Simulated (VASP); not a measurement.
# HfSi (zincblende type) (F-43m) in VASP: notebook

The runs below take HfSi (zincblende type) through single point, relaxation of cell and atoms, with PBE.

Program: VASP 6.6.1. These are calculated values, not measurements. Logs are shortened: lines on timing, memory, paths and dates and some standing lists are left out, and cuts for length are marked.

## (1) The cell of the first run

It takes space group F-43m (No. 216, cubic). Conventional cell: a = 6.058 Å, b = 6.058 Å, c = 6.058 Å, α = 90.00°, β = 90.00°, γ = 90.00°. Hf (site symmetry -43m) has 4 Si at 2.62 Å within 3.5 Å. Within 3.5 Å of Si (site symmetry -43m) lie 4 Hf at 2.62 Å.

## (2) Single point, PBE

Input file INCAR:

```
SYSTEM = HfSi
PREC = Accurate
ENCUT = 520
EDIFF = 1E-6
ISMEAR = -1
SIGMA = 0.05
LREAL = .FALSE.
LASPH = .TRUE.
NELM = 100
ALGO = Normal
ISIF = 2
LWAVE = .FALSE.
LCHARG = .FALSE.
GGA = PE
NBANDS = 14
```

Input file KPOINTS:

```
Automatic mesh
0
G
  12 12 12
  0 0 0
```

Input file POSCAR:

```
HfSi
1.0
    0.0000000000      3.0288997122      3.0288997122
    3.0288997122      0.0000000000      3.0288997122
    3.0288997122      3.0288997122      0.0000000000
Hf Si
1 1
Direct
    0.0000000000      0.0000000000      0.0000000000
    0.2500000000      0.2500000000      0.2500000000
```

Potentials or basis: VASP PAW PBE potentials, release 64 (Hf_pv, Si).

On the command line:

```
$ cat potpaw_PBE.64/Hf_pv/POTCAR potpaw_PBE.64/Si/POTCAR > POTCAR
$ mpirun -np 1 vasp_std > vasp.out
```

OUTCAR:

```text
SYSTEM = HfSi
   PREC = Accurate
   ENCUT = 520
   EDIFF = 1E-6
   ISMEAR = -1
   LREAL = .FALSE.
   LASPH = .TRUE.
   NELM = 100
   ISIF = 2
   GGA = PE

 ion  position               nearest neighbor table
   1  0.000  0.000  0.000-   2 2.62   2 2.62   2 2.62   2 2.62
   2  0.250  0.250  0.250-   1 2.62   1 2.62   1 2.62   1 2.62

  LATTYP: Found a face centered cubic cell.
 ALAT       =     6.0577994244

  Lattice vectors:

 A1 = (   0.0000000000,   3.0288997122,   3.0288997122)
 A2 = (   3.0288997122,   0.0000000000,   3.0288997122)
 A3 = (   3.0288997122,   3.0288997122,   0.0000000000)

Analysis of symmetry for initial positions (statically):
=====================================================================
 Subroutine PRICEL returns:
 Original cell was already a primitive cell.

 Routine SETGRP: Setting up the symmetry group for a
 face centered cubic supercell.

 Subroutine GETGRP returns: Found 24 space group operations
 (whereof 24 operations were pure point group operations)
 out of a pool of 48 trial point group operations.

The static configuration has the point symmetry T_d .

Analysis of symmetry for dynamics (positions and initial velocities):
=====================================================================
 Subroutine PRICEL returns:
 Original cell was already a primitive cell.

 Routine SETGRP: Setting up the symmetry group for a
 face centered cubic supercell.

 Subroutine GETGRP returns: Found 24 space group operations
 (whereof 24 operations were pure point group operations)
 out of a pool of 48 trial point group operations.

The dynamic configuration has the point symmetry T_d .

 Subroutine INISYM returns: Found 24 space group operations
 (whereof 24 operations are pure point group operations),
 and found     1 'primitive' translations

----------------------------------------------------------------------------------------

                                     Primitive cell

  volume of cell :      55.5757

  direct lattice vectors                    reciprocal lattice vectors
     0.000000000  3.028899712  3.028899712    -0.165076446  0.165076446  0.165076446
     3.028899712  0.000000000  3.028899712     0.165076446 -0.165076446  0.165076446
     3.028899712  3.028899712  0.000000000     0.165076446  0.165076446 -0.165076446

  length of vectors
     4.283511052  4.283511052  4.283511052     0.285920792  0.285920792  0.285920792

  position of ions in fractional coordinates (direct lattice)
     0.000000000  0.000000000  0.000000000
     0.250000000  0.250000000  0.250000000

  ion indices of the primitive-cell ions
   primitive index   ion index
                 1           1
                 2           2

----------------------------------------------------------------------------------------

 KPOINTS: Automatic mesh

Automatic generation of k-mesh.
 Grid dimensions read from file:
 generate k-points for:   12   12   12

 Generating k-lattice:

  Cartesian coordinates                     Fractional coordinates (reciprocal lattice)
    -0.013756371  0.013756371  0.013756371     0.083333333  0.000000000  0.000000000
     0.013756371 -0.013756371  0.013756371     0.000000000  0.083333333  0.000000000
     0.013756371  0.013756371 -0.013756371     0.000000000  0.000000000  0.083333333

  Length of vectors
     0.023826733  0.023826733  0.023826733

  Shift w.r.t. Gamma in fractional coordinates (k-lattice)
     0.000000000  0.000000000  0.000000000

 Subroutine IBZKPT returns following result:
 ===========================================

 Found     72 irreducible k-points:

 Following reciprocal coordinates:
            Coordinates               Weight
  0.000000  0.000000  0.000000      1.000000
  0.083333  0.000000  0.000000      8.000000
  0.166667  0.000000  0.000000      8.000000
  0.250000  0.000000  0.000000      8.000000
  0.333333  0.000000  0.000000      8.000000
  0.416667  0.000000  0.000000      8.000000
[... 16 lines left out ...]
  0.500000  0.166667  0.000000     24.000000
 -0.416667  0.166667  0.000000     24.000000
 [... further k-points ...]
   k-points           NKPTS =     72   k-points in BZ     NKDIM =     72   number of bands    NBANDS=     14
   number of dos      NEDOS =    301   number of ions     NIONS =      2
   total plane-waves  NPLWV =  32768
   dimension x,y,z NGX =    32 NGY =   32 NGZ =   32
   dimension x,y,z NGXF=    64 NGYF=   64 NGZF=   64
   ions per type =               1   1
   NGX,Y,Z   is equivalent  to a cutoff of  12.42, 12.42, 12.42 a.u.
   NGXF,Y,Z  is equivalent  to a cutoff of  24.84, 24.84, 24.84 a.u.
 SYSTEM =  HfSi
   PREC   = accura    normal or accurate (medium, high low for compatibility)
   ISTART =      0    job   : 0-new  1-cont  2-samecut
   ICHARG =      2    charge: 1-file 2-atom 10-const
   ISPIN  =      1    spin polarized calculation?
   LNONCOLLINEAR =      F non collinear calculations
   LSORBIT =      F    spin-orbit coupling
   LASPH  =      T    aspherical Exc in radial PAW
   ENCUT  =  520.0 eV  38.22 Ry    6.18 a.u.   7.96  7.96  7.96*2*pi/ulx,y,z
   NELM   =    100;   NELMIN=  2; NELMDL= -5     # of ELM steps
   EDIFF  = 0.1E-05   stopping-criterion for ELM
   LREAL  =      F    real-space projection
   EDIFFG = 0.1E-04   stopping-criterion for IOM
   NSW    =      0    number of steps for IOM
   IBRION =     -1    ionic relax: 0-MD 1-quasi-New 2-CG
   NFREE  =      0    steps in history (QN), initial steepest desc. (CG)
   ISIF   =      2    stress and relaxation
   ISYM   =      2    0-nonsym 1-usesym 2-fastsym
   POTIM  = 0.5000    time-step for ionic-motion
   TEBEG  =    0.0;   TEEND  =   0.0 temperature during run
   PSTRESS=    0.0 pullay stress
   NELECT =      14.0000    total number of electrons
   NUPDOWN=      -1.0000    fix difference up-down
   EMIN   =  10.00;   EMAX   =-10.00  energy-range for DOS
   EFERMI =   0.00;   METHOD = LEGACY
   ISMEAR =    -1;   SIGMA  =   0.05  broadening in eV -4-tet -1-fermi 0-gaus
   EFERMI_NEDOS =   21; number of points for ismear=-14 and -15
   IALGO  =     38    algorithm
   IMIX   =      4    mixing-type and parameters
     AMIX     =   0.40;   BMIX     =  1.00
     AMIX_MAG =   1.60;   BMIX_MAG =  1.00
  volume/ion in A,a.u.               =      27.79       187.52
  Fermi-wavevector in a.u.,A,eV,Ry     =   1.033926  1.953836 14.544657  1.069002
  Thomas-Fermi vector in A             =   2.168196
   LORBIT       =      0    0 simple, 1 ext, 2 COOP (PROOUT), +10 PAW based schemes
   GGA     = PE    functional components
   LHFCALC =     F    Hartree Fock is set to
   AEXX    =    0.0000 exact exchange contribution
   IVDW    =     0    specifies the selected vdW correction
   LEPSILON=     F    determine dielectric tensor
   LRPA    =     F    only Hartree local field effects (RPA)
 non-spin polarized calculation
  energy-cutoff  :      520.00
  volume of cell :       55.58
 maximum number of plane-waves:      1524
   NGX = 15   NGY = 15   NGZ = 15

 number of electron      14.0000000 magnetization

 Free energy of the ion-electron system (eV)
  ---------------------------------------------------
  ext. energy  EPLUGINS =         0.00000000
  ---------------------------------------------------
  free energy    TOTEN  =       -14.32755842 eV

  energy without entropy =      -14.32446569  energy(sigma->0) =      -14.32601205

 E-fermi :   2.7459     XC(G=0):  -9.1328

 val. band max:        2.6973076573   @ k =   0.5000   0.5000   0.0000
 cond. band min:       2.7969707125   @ k =   0.5000   0.5000   0.0000
 fundamental gap:      0.0996630551
 Fermi energy:         2.7458516233

 k-point     1 :       0.0000    0.0000    0.0000
  band No.  band energies     occupation
      1     -28.2359      2.00000
      2     -28.2359      2.00000
      3     -28.2359      2.00000
      4      -5.4147      2.00000
      5       1.4680      2.00000
      6       1.4680      2.00000
      7       1.4680      2.00000
      8       4.3990      0.00000
      9       4.3990      0.00000
     10       6.7497      0.00000
     11       9.5312      0.00000
     12       9.5312      0.00000
     13       9.5312      0.00000
     14      10.9973      0.00000

 k-point     2 :       0.0833    0.0000    0.0000
  band No.  band energies     occupation
      1     -28.2382      2.00000
      2     -28.2362      2.00000
      3     -28.2362      2.00000
      4      -5.3386      2.00000
      5       1.3360      2.00000
      6       1.5029      2.00000
      7       1.5029      2.00000
      8       4.3622      0.00000
      9       4.3622      0.00000
     10       6.9888      0.00000
     11       9.0525      0.00000
     12       9.5856      0.00000
     13       9.5856      0.00000
     14      10.7566      0.00000

 k-point     3 :       0.1667    0.0000    0.0000
  band No.  band energies     occupation
      1     -28.2444      2.00000
      2     -28.2372      2.00000
      3     -28.2372      2.00000
      4      -5.1204      2.00000
      5       1.0152      2.00000
      6       1.5928      2.00000
      7       1.5928      2.00000
      8       4.2987      0.00000
      9       4.2987      0.00000
     10       7.4906      0.00000
     11       8.0492      0.00000
     12       9.4811      0.00000
     13       9.4811      0.00000
     14      10.3507      0.00000
[... 324 lines left out ...]
 k-point    23 :       0.5000    0.1667    0.0000
  band No.  band energies     occupation
      1     -28.2668      2.00000
      2     -28.2461      2.00000
      3     -28.2431      2.00000
      4      -3.8599      2.00000
      5       0.1211      2.00000
      6       1.5154      2.00000
      7       1.9969      2.00000
      8       4.0238      0.00000
      9       4.6993      0.00000
     10       4.9153      0.00000
     11       7.0451      0.00000
     12       7.4852      0.00000
     13       9.0085      0.00000
     14      11.7526      0.00000

 k-point    24 :      -0.4167    0.1667    0.0000
  band No.  band energies     occupation
      1     -28.2671      2.00000
      2     -28.2472      2.00000
      3     -28.2425      2.00000
      4      -3.8264      2.00000
      5       0.1526      2.00000
      6       1.4208      2.00000
      7       2.0023      2.00000
      8       4.0414      0.00000
      9       4.5883      0.00000
     10       5.0059      0.00000
     11       7.0763      0.00000
     12       7.4557      0.00000
     13       8.9572      0.00000
     14      11.7248      0.00000

 [... further k-points ...]
[... 5 lines left out ...]
  --------------------------------------------------------------------------------------
  -------------------------------------------------------------------------------------
  Total       -0.0505511     -0.0505511     -0.0505511     -0.0000000      0.0000000     -0.0000000
  in kB       -1.4573254     -1.4573254     -1.4573254     -0.0000000      0.0000000     -0.0000000
  external PRESSURE =      -1.4573254 kB  Pullay stress =       0.0000000 kB

 VOLUME and BASIS-vectors are now :
 -----------------------------------------------------------------------------
  energy-cutoff  :      520.00
  volume of cell :       55.58
      direct lattice vectors                 reciprocal lattice vectors
     0.000000000  3.028899712  3.028899712    -0.165076446  0.165076446  0.165076446
     3.028899712  0.000000000  3.028899712     0.165076446 -0.165076446  0.165076446
     3.028899712  3.028899712  0.000000000     0.165076446  0.165076446 -0.165076446

 POSITION                                       TOTAL-FORCE (eV/Angst)
 -----------------------------------------------------------------------------------
      0.00000      0.00000      0.00000        -0.000000      0.000000     -0.000000
      1.51445      1.51445      1.51445         0.000000     -0.000000      0.000000
 -----------------------------------------------------------------------------------
    total drift:                                0.000000      0.000000      0.000000

  FREE ENERGIE OF THE ION-ELECTRON SYSTEM (eV)
  ---------------------------------------------------
  free  energy   TOTEN  =       -14.3275584212 eV

  energy  without entropy=      -14.3244656863  energy(sigma->0) =      -14.32601205
```

Wall time 96 s (1 thread of Intel Xeon 8259CL, shared host); peak memory 0.21 GiB.

Results:

```
Free energy            : -14.3276 eV
Pressure               : -0.1 GPa
Band gap on the k mesh : 0.10 eV
```

Caveat: spin-orbit coupling is left out, which moves the levels of the heavy elements. A k mesh can miss the band edges.

## (3) Relaxation of cell and atoms, PBE

This run uses another cell than the first one, of 29.16 Å³/atom.

Input file INCAR:

```
PREC = Accurate ; ENCUT = 600
EDIFF = 1E-6 ; ISMEAR = -1
SIGMA = 0.05 ; LREAL = False
LASPH = True ; NELM = 100
ALGO = Normal ; ISIF = 3
LWAVE = False ; LCHARG = False
GGA = PE ; IBRION = 2
NSW = 100 ; EDIFFG = -0.005
```

Input file KPOINTS:

```
regular mesh
0
Gamma
  12 12 12
```

Input file POSCAR:

```
HfSi
1.0
    0.0000000000      3.0778180096      3.0778180096
    3.0778180096      0.0000000000      3.0778180096
    3.0778180096      3.0778180096      0.0000000000
Hf Si
1 1
Direct
    0.0000000000      0.0000000000      0.0000000000
    0.2500000000      0.2500000000      0.2500000000
```

Potentials or basis: VASP PAW PBE potentials, release 64 (Hf_pv, Si).

On the command line:

```
$ cat potpaw_PBE.64/Hf_pv/POTCAR potpaw_PBE.64/Si/POTCAR > POTCAR
$ mpirun -np 1 vasp_std > vasp.out
```

Run time: 5.5 min. Hardware: 1 thread of Intel Xeon 8259CL, shared host; peak memory 0.25 GiB.

The run converged. Its results:

```yaml
Free_energy: -14.3278 eV
Relaxed_volume: 27.73 Å³/atom
Relaxed_cell: a = 4.281 Å, b = 4.281 Å, c = 4.281 Å, α = 60.00°, β = 60.00°, γ = 60.00°
Space_group_after_relaxing_to_0.1_Å: F-43m (No. 216)
Energy_gained_by_relaxing: 13.9 meV/atom
Ionic_steps: 3
Pressure_after_relaxing: 0.0 GPa
Band_gap_on_the_k_mesh: 0.10 eV
```

Step by step:
```csv
step,energy change (eV),largest force (eV/Å),pressure (GPa),volume (Å³)
1,0.0000,0.0000,-3.01,58.31
2,-0.0174,0.0000,2.09,53.81
3,-0.0278,0.0000,0.01,55.46
```

Final structure:
```cif
data_structure
_symmetry_space_group_name_H-M 'P 1'
_symmetry_Int_Tables_number 1
_cell_length_a 4.2806
_cell_length_b 4.2806
_cell_length_c 4.2806
_cell_angle_alpha 60.000
_cell_angle_beta 60.000
_cell_angle_gamma 60.000
_cell_volume 55.46
loop_
_atom_site_label
_atom_site_type_symbol
_atom_site_fract_x
_atom_site_fract_y
_atom_site_fract_z
_atom_site_occupancy
Hf1 Hf 0.00000 0.00000 0.00000 1
Si1 Si 0.25000 0.25000 0.25000 1
```

Levels at points of the mesh, in eV from the valence-band top:
```
           k point  band 3  band 4  band 5  band 6  band 7  band 8  band 9  band 10  band 11
(0.00, 0.00, 0.00)  -30.93   -8.12   -1.23   -1.23   -1.23    1.70    1.70     4.06     6.84
(0.50, 0.00, 0.00)  -30.93   -6.68   -2.73   -0.89   -0.89    1.87    2.18     2.18     4.55
(0.50, 0.50, 0.00)  -30.94   -6.10   -3.12    0.00    0.00    0.10    1.49     2.77     3.00
```

Caveat: spin-orbit coupling is left out, which moves the levels of the heavy elements.
